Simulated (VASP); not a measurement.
# ZnO (P6_3mc) in VASP: single point with PBEsol

Aim: the single point of ZnO with PBEsol.

All numbers are computed with VASP 6.6.1; they aren't measurements. Logs are shortened: lines on timing, memory, paths and dates and some standing lists are left out, and cuts for length are marked.

### 1 The cell of the first run

It takes space group P6_3mc (No. 186, hexagonal). The conventional cell has a = 2.693 Å, b = 2.693 Å, c = 5.939 Å, α = 90.00°, β = 90.00°, γ = 120.00°. Zn (site symmetry 3m) has 4 O at 1.85 to 1.91 Å within 2.5 Å. O (site symmetry 3m) has 4 Zn at 1.85 to 1.91 Å within 2.5 Å.

### 2 Single point, PBEsol

INCAR reads:

```
SYSTEM = ZnO
PREC = Accurate ; ENCUT = 520
EDIFF = 1E-6 ; ISMEAR = -1
SIGMA = 0.05 ; LREAL = .False.
LASPH = .True. ; NELM = 120
ALGO = Normal ; ISIF = 2
LWAVE = .False. ; LCHARG = .True.
GGA = PS ; LELF = .True.
LVHAR = .True. ; NBANDS = 26
GGA_COMPAT = .False.
```

KPOINTS reads:

```
Automatic mesh
0
Gamma
  6 6 4
  0 0 0
```

POSCAR reads:

```
ZnO
1.0
    2.6928475517      0.0000000000      0.0000000000
   -1.3464237758      2.3320743883      0.0000000000
    0.0000000000      0.0000000000      5.9390953655
Zn O
2 2
Direct
    0.6666667000      0.3333333000      0.5320933000
    0.3333333000      0.6666667000      0.0320933000
    0.3333333000      0.6666667000      0.3439067000
    0.6666667000      0.3333333000      0.8439067000
```

Potentials or basis: VASP PAW PBE potentials, release 64 (Zn, O).

On the command line:

```bash
cat potpaw_PBE.64/Zn/POTCAR potpaw_PBE.64/O/POTCAR > POTCAR
mpirun -np 1 vasp_std > vasp.out
```

OUTCAR:

```text
SYSTEM = ZnO
   PREC = Accurate
   ENCUT = 520
   EDIFF = 1E-6
   ISMEAR = -1
   LREAL = .False.
   LASPH = .True.
   NELM = 120
   ISIF = 2
   GGA = PS

 ion  position               nearest neighbor table
   1  0.667  0.333  0.532-   4 1.85   3 1.91   3 1.91   3 1.91
   2  0.333  0.667  0.032-   3 1.85   4 1.91   4 1.91   4 1.91
   3  0.333  0.667  0.344-   2 1.85   1 1.91   1 1.91   1 1.91
   4  0.667  0.333  0.844-   1 1.85   2 1.91   2 1.91   2 1.91

  LATTYP: Found a hexagonal cell.
 ALAT       =     2.6928475517
 C/A-ratio  =     2.2055074606

  Lattice vectors:

 A1 = (   2.6928475517,   0.0000000000,   0.0000000000)
 A2 = (  -1.3464237758,   2.3320743883,   0.0000000000)
 A3 = (   0.0000000000,   0.0000000000,   5.9390953655)

Analysis of symmetry for initial positions (statically):
=====================================================================
 Subroutine PRICEL returns:
 Original cell was already a primitive cell.

 Routine SETGRP: Setting up the symmetry group for a
 hexagonal supercell.

 Subroutine GETGRP returns: Found 12 space group operations
 (whereof  6 operations were pure point group operations)
 out of a pool of 24 trial point group operations.

The static configuration has the point symmetry C_3v.
 The point group associated with its full space group is C_6v.

Analysis of symmetry for dynamics (positions and initial velocities):
=====================================================================
 Subroutine PRICEL returns:
 Original cell was already a primitive cell.

 Routine SETGRP: Setting up the symmetry group for a
 hexagonal supercell.

 Subroutine GETGRP returns: Found 12 space group operations
 (whereof  6 operations were pure point group operations)
 out of a pool of 24 trial point group operations.

The dynamic configuration has the point symmetry C_3v.
 The point group associated with its full space group is C_6v.

 Subroutine INISYM returns: Found 12 space group operations
 (whereof  6 operations are pure point group operations),
 and found     1 'primitive' translations

----------------------------------------------------------------------------------------

                                     Primitive cell

  volume of cell :      37.2970

  direct lattice vectors                    reciprocal lattice vectors
     2.692847552  0.000000000  0.000000000     0.371354108  0.214401394  0.000000000
    -1.346423776  2.332074388  0.000000000     0.000000000  0.428802788  0.000000000
     0.000000000  0.000000000  5.939095366     0.000000000  0.000000000  0.168375811

  length of vectors
     2.692847552  2.692847552  5.939095366     0.428802788  0.428802788  0.168375811

  position of ions in fractional coordinates (direct lattice)
     0.666666700  0.333333300  0.532093300
     0.333333300  0.666666700  0.032093300
     0.333333300  0.666666700  0.343906700
     0.666666700  0.333333300  0.843906700

  ion indices of the primitive-cell ions
   primitive index   ion index
                 1           1
                 2           2
                 3           3
                 4           4

----------------------------------------------------------------------------------------

 KPOINTS: Automatic mesh

Automatic generation of k-mesh.
 Grid dimensions read from file:
 generate k-points for:    6    6    4

 Generating k-lattice:

  Cartesian coordinates                     Fractional coordinates (reciprocal lattice)
     0.061892351  0.035733566  0.000000000     0.166666667  0.000000000  0.000000000
     0.000000000  0.071467131  0.000000000     0.000000000  0.166666667  0.000000000
     0.000000000  0.000000000  0.042093953     0.000000000  0.000000000  0.250000000

  Length of vectors
     0.071467131  0.071467131  0.042093953

  Shift w.r.t. Gamma in fractional coordinates (k-lattice)
     0.000000000  0.000000000  0.000000000

 Subroutine IBZKPT returns following result:
 ===========================================

 Found     21 irreducible k-points:

 Following reciprocal coordinates:
            Coordinates               Weight
  0.000000  0.000000  0.000000      1.000000
  0.166667 -0.000000  0.000000      6.000000
  0.333333 -0.000000  0.000000      6.000000
  0.500000 -0.000000  0.000000      3.000000
  0.166667  0.166667  0.000000      6.000000
  0.333333  0.166667  0.000000     12.000000
[... 13 lines left out ...]
  0.333333  0.166667  0.500000     12.000000
  0.333333  0.333333  0.500000      2.000000
   k-points           NKPTS =     21   k-points in BZ     NKDIM =     21   number of bands    NBANDS=     26
   number of dos      NEDOS =    301   number of ions     NIONS =      4
   total plane-waves  NPLWV =  19200
   dimension x,y,z NGX =    20 NGY =   20 NGZ =   48
   dimension x,y,z NGXF=    40 NGYF=   40 NGZF=   96
   ions per type =               2   2
   NGX,Y,Z   is equivalent  to a cutoff of  12.35, 12.35, 13.44 a.u.
   NGXF,Y,Z  is equivalent  to a cutoff of  24.69, 24.69, 26.87 a.u.
 SYSTEM =  ZnO
   PREC   = accura    normal or accurate (medium, high low for compatibility)
   ISTART =      0    job   : 0-new  1-cont  2-samecut
   ICHARG =      2    charge: 1-file 2-atom 10-const
   ISPIN  =      1    spin polarized calculation?
   LNONCOLLINEAR =      F non collinear calculations
   LSORBIT =      F    spin-orbit coupling
   LASPH  =      T    aspherical Exc in radial PAW
   ENCUT  =  520.0 eV  38.22 Ry    6.18 a.u.   5.01  5.01 11.04*2*pi/ulx,y,z
   NELM   =    120;   NELMIN=  2; NELMDL= -5     # of ELM steps
   EDIFF  = 0.1E-05   stopping-criterion for ELM
   LREAL  =      F    real-space projection
   EDIFFG = 0.1E-04   stopping-criterion for IOM
   NSW    =      0    number of steps for IOM
   IBRION =     -1    ionic relax: 0-MD 1-quasi-New 2-CG
   NFREE  =      0    steps in history (QN), initial steepest desc. (CG)
   ISIF   =      2    stress and relaxation
   ISYM   =      2    0-nonsym 1-usesym 2-fastsym
   POTIM  = 0.5000    time-step for ionic-motion
   TEBEG  =    0.0;   TEEND  =   0.0 temperature during run
   PSTRESS=    0.0 pullay stress
   NELECT =      36.0000    total number of electrons
   NUPDOWN=      -1.0000    fix difference up-down
   EMIN   =  10.00;   EMAX   =-10.00  energy-range for DOS
   EFERMI =   0.00;   METHOD = LEGACY
   ISMEAR =    -1;   SIGMA  =   0.05  broadening in eV -4-tet -1-fermi 0-gaus
   EFERMI_NEDOS =   21; number of points for ismear=-14 and -15
   IALGO  =     38    algorithm
   IMIX   =      4    mixing-type and parameters
     AMIX     =   0.40;   BMIX     =  1.00
     AMIX_MAG =   1.60;   BMIX_MAG =  1.00
  volume/ion in A,a.u.               =       9.32        62.92
  Fermi-wavevector in a.u.,A,eV,Ry     =   1.617897  3.057382 35.614479  2.617590
  Thomas-Fermi vector in A             =   2.712247
   LORBIT       =      0    0 simple, 1 ext, 2 COOP (PROOUT), +10 PAW based schemes
   GGA     = PS    functional components
   LHFCALC =     F    Hartree Fock is set to
   AEXX    =    0.0000 exact exchange contribution
   IVDW    =     0    specifies the selected vdW correction
   LEPSILON=     F    determine dielectric tensor
   LRPA    =     F    only Hartree local field effects (RPA)
 non-spin polarized calculation
  energy-cutoff  :      520.00
  volume of cell :       37.30
 maximum number of plane-waves:      1023
 NGX is ok and might be reduce to    20

 number of electron      35.9999990 magnetization

 Free energy of the ion-electron system (eV)
  ---------------------------------------------------
  ext. energy  EPLUGINS =         0.00000000
  ---------------------------------------------------
  free energy    TOTEN  =       -17.29145795 eV

  energy without entropy =      -17.28927812  energy(sigma->0) =      -17.29036803

 E-fermi :   3.6539     XC(G=0): -12.7157

 val. band max:        3.6005419786   @ k =   0.0000   0.0000   0.0000
 cond. band min:       4.6845434221   @ k =   0.0000   0.0000   0.2500
 fundamental gap:      1.0840014436
 Fermi energy:         3.6539133442

 k-point     1 :       0.0000    0.0000    0.0000
  band No.  band energies     occupation
      1     -16.3055      2.00000
      2     -15.5321      2.00000
      3      -5.5975      2.00000
      4      -4.5246      2.00000
      5      -3.1466      2.00000
      6      -3.1466      2.00000
[... 18 lines left out ...]
     25      22.0239      0.00000
     26      23.0879      0.00000

 k-point     2 :       0.1667   -0.0000    0.0000
  band No.  band energies     occupation
      1     -15.9608      2.00000
      2     -15.2797      2.00000
      3      -5.0209      2.00000
      4      -4.3383      2.00000
      5      -3.4589      2.00000
      6      -3.1252      2.00000
[... 18 lines left out ...]
     25      20.7779      0.00000
     26      20.8614      0.00000

 k-point     3 :       0.3333   -0.0000    0.0000
  band No.  band energies     occupation
      1     -15.1700      2.00000
      2     -14.7347      2.00000
      3      -4.5131      2.00000
      4      -4.0374      2.00000
      5      -3.7458      2.00000
      6      -3.2032      2.00000
[... 18 lines left out ...]
     25      18.4791      0.00000
     26      19.9715      0.00000

 k-point     4 :       0.5000   -0.0000    0.0000
  band No.  band energies     occupation
      1     -14.6842      2.00000
      2     -14.4589      2.00000
      3      -4.4852      2.00000
      4      -4.4296      2.00000
      5      -3.9638      2.00000
      6      -3.1476      2.00000
[... 18 lines left out ...]
     25      18.2252      0.00000
     26      20.4456      0.00000

 k-point     5 :       0.1667    0.1667    0.0000
  band No.  band energies     occupation
      1     -15.3872      2.00000
      2     -14.8773      2.00000
      3      -4.2709      2.00000
      4      -4.2214      2.00000
      5      -3.5499      2.00000
      6      -3.3898      2.00000
[... 18 lines left out ...]
     25      17.0629      0.00000
     26      19.1371      0.00000

 k-point     6 :       0.3333    0.1667    0.0000
  band No.  band energies     occupation
      1     -14.7046      2.00000
      2     -14.4629      2.00000
      3      -4.3574      2.00000
      4      -4.0158      2.00000
      5      -3.8719      2.00000
      6      -3.2399      2.00000
[... 340 lines left out ...]
 k-point    18 :       0.5000   -0.0000    0.5000
  band No.  band energies     occupation
      1     -14.5719      2.00000
      2     -14.5719      2.00000
      3      -4.4515      2.00000
      4      -4.4515      2.00000
      5      -3.7191      2.00000
      6      -3.7191      2.00000
[... 18 lines left out ...]
     25      18.8780      0.00000
     26      18.8780      0.00000

 k-point    19 :       0.1667    0.1667    0.5000
  band No.  band energies     occupation
      1     -15.1410      2.00000
      2     -15.1410      2.00000
      3      -4.3956      2.00000
      4      -4.3956      2.00000
      5      -3.3712      2.00000
      6      -3.3712      2.00000
[... 18 lines left out ...]
     25      18.3731      0.00000
     26      18.3731      0.00000

 k-point    20 :       0.3333    0.1667    0.5000
  band No.  band energies     occupation
      1     -14.5843      2.00000
      2     -14.5843      2.00000
      3      -4.2777      2.00000
      4      -4.2777      2.00000
      5      -3.6254      2.00000
      6      -3.6254      2.00000
[... 18 lines left out ...]
     25      18.9609      0.00000
     26      18.9609      0.00000

 k-point    21 :       0.3333    0.3333    0.5000
  band No.  band energies     occupation
      1     -14.3939      2.00000
      2     -14.3939      2.00000
      3      -3.9848      2.00000
      4      -3.9848      2.00000
      5      -3.8386      2.00000
      6      -3.8386      2.00000
[... 18 lines left out ...]
     25      19.7713      0.00000
     26      19.7713      0.00000

------------------------ aborting loop because EDIFF is reached ----------------------------------------

  FORCE on cell =-STRESS in cart. coord.  units (eV):
  Direction    XX          YY          ZZ          XY          YZ          ZX
  --------------------------------------------------------------------------------------
  -------------------------------------------------------------------------------------
  Total       12.2313223     12.2313223      0.6398075      0.0000000      0.0000000      0.0000000
  in kB      525.4235402    525.4235402     27.4843491      0.0000000      0.0000000      0.0000000
  external PRESSURE =     359.4438098 kB  Pullay stress =       0.0000000 kB

 VOLUME and BASIS-vectors are now :
 -----------------------------------------------------------------------------
  energy-cutoff  :      520.00
  volume of cell :       37.30
      direct lattice vectors                 reciprocal lattice vectors
     2.692847552  0.000000000  0.000000000     0.371354108  0.214401394  0.000000000
    -1.346423776  2.332074388  0.000000000     0.000000000  0.428802788  0.000000000
     0.000000000  0.000000000  5.939095366     0.000000000  0.000000000  0.168375811

 POSITION                                       TOTAL-FORCE (eV/Angst)
 -----------------------------------------------------------------------------------
      1.34642      0.77736      3.16015        -0.000000     -0.000000      0.073852
     -0.00000      1.55472      0.19061        -0.000000      0.000000      0.073852
     -0.00000      1.55472      2.04249        -0.000000      0.000000     -0.073852
      1.34642      0.77736      5.01204         0.000000     -0.000000     -0.073852
 -----------------------------------------------------------------------------------
    total drift:                               -0.000149      0.000088     -0.001021

  FREE ENERGIE OF THE ION-ELECTRON SYSTEM (eV)
  ---------------------------------------------------
  free  energy   TOTEN  =       -17.2914579451 eV

  energy  without entropy=      -17.2892781153  energy(sigma->0) =      -17.29036803
```

It took 18 s on 1 thread of Intel Xeon 8481C, shared host; peak memory 0.15 GiB.

What came out:

```
Free energy            : -17.2915 eV
Pressure               : 35.9 GPa
Largest force          : 0.074 eV/Å
Band gap on the k mesh : zero (filled and empty bands touch)
```

Forces in eV/Å, atoms in the order of the input:
```
Zn   0.000  0.000  0.074
Zn   0.000  0.000  0.074
O    0.000  0.000 -0.074
O    0.000  0.000 -0.074
```

Levels at points of the mesh, in eV from the Fermi level:
```
           k point  band 14  band 15  band 16  band 17  band 18  band 19  band 20  band 21  band 22  band 23
(0.00, 0.00, 0.00)    -2.65    -0.81    -0.81    -0.09    -0.05    -0.05     5.62     8.34    12.24    17.42
(0.50, 0.00, 0.00)    -3.88    -3.45    -3.23    -2.10    -0.59     4.39     6.03     6.37     8.91    12.21
(0.00, 0.00, 0.50)    -4.94    -0.43    -0.43    -0.43    -0.43     2.87     2.87    10.46    10.46    18.68
(0.50, 0.00, 0.50)    -4.44    -3.10    -3.10    -1.32    -1.32     4.16     4.16     8.70     8.70    12.87
```

Caveat: the k points lie up to 0.45 Å⁻¹ apart; semilocal functionals underestimate gaps, and a narrow one can read as zero; the PAW data sets were made with another functional, which shifts forces and pressure a little.

The gap in the log of VASP goes by the Fermi energy; the results here count the filled bands.